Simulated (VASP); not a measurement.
SiC:

```xyz
2
Lattice="0.0000 2.1790 2.1790 2.1790 0.0000 2.1790 2.1790 2.1790 0.0000" Properties=species:S:1:pos:R:3 pbc="T T T"
Si    0.0000    0.0000    0.0000
C     3.2685    3.2685    3.2685
```

Base run:

```yaml
Program: VASP 6.6.1
Functional: revPBE
Potentials_or_basis: VASP PAW PBE potentials, release 64 (Si, C)
Cutoff: 600 eV
k_mesh: 8 × 8 × 8
Occupations: gaussian, width 0.01 eV
Spin: no spin polarisation
```

Its results: band gap on the k mesh 1.36 eV (least direct gap 4.54 eV); pressure 5.2 GPa.

Q: The run is repeated on the same cell with these changes: functional from revPBE to RPBE. What comes out?

A: Band gap on the k mesh 1.36 eV (least direct gap 4.54 eV); pressure 5.9 GPa.

Caveats: the cell stands under pressure; the PAW data sets were made with another functional, which shifts forces and pressure a little.

A k mesh can miss the band edges.

Wall time of the runs with 2 atoms in the input: revPBE single point, 11 s; RPBE single point, 12 s. They ran on one MPI rank of Intel Xeon 6975P-C (Granite Rapids). The times give a sense of scale, and aren't a controlled comparison. The hosts were shared, so the times are rough.
